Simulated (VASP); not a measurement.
Runs of VASP 6.6.1 on TiH. The structure is that of space group P6/mmm (No. 191), or close to it. The cells are those of the table. 

| task | cell | k mesh | cutoff (eV) | gap on the mesh (eV) | pressure (GPa) | relaxed volume (Å³/atom) |
| --- | --- | --- | --- | --- | --- | --- |
| single point | a = 4.828, b = 4.828, c = 2.780 Å, angles 90.0, 90.0, 120.0°, 6 atoms | 6 × 6 × 6 | 520 | none | 0.6 | - |
| relaxation of cell and atoms | relaxed from a = 4.828, b = 4.828, c = 2.780 Å, angles 90.0, 90.0, 120.0°, 6 atoms | 6 × 6 × 10 | 600 | none | -0.1 | (a) |
| single point | a = 4.824, b = 4.824, c = 2.783 Å, angles 90.0, 90.0, 120.0°, 6 atoms | 6 × 6 × 10 | 520 | none | 0.6 | - |
| relaxation of cell and atoms | relaxed from a = 4.568, b = 4.568, c = 2.824 Å, angles 90.0, 90.0, 120.0°, 6 atoms | 6 × 6 × 6 | 600 | none | 0.3 | 9.38 |

Alike in all rows: level r2SCAN; potentials or basis VASP PAW PBE potentials, release 64 (Ti_sv, H); no spin polarisation; smearing gaussian 0.1 eV.

Problem. Estimate the missing entries.

Solution. (a) 9.40.

Caveats: some runs use coarse meshes; the PAW data sets were made with another functional, which shifts forces and pressure a little; an odd number of electrons without spin polarisation forces a metal; a magnetic or distorted state may lie lower.

A gap of «none» marks levels without a gap at the run's occupations.

Wall time of the runs with 6 atoms in the input: r2SCAN single point (2 runs), 2.6 to 4.5 min each; r2SCAN cell relaxation (2 runs), 7.3 to 10 min each. They ran on one MPI rank of AMD EPYC 9R45 (Zen 5) or Intel Xeon 6975P-C (Granite Rapids). Launch command: `mpirun -np 1 vasp_std > vasp.out`. Each time covers all that its run computed. The hosts were shared with other jobs, which can slow a run.
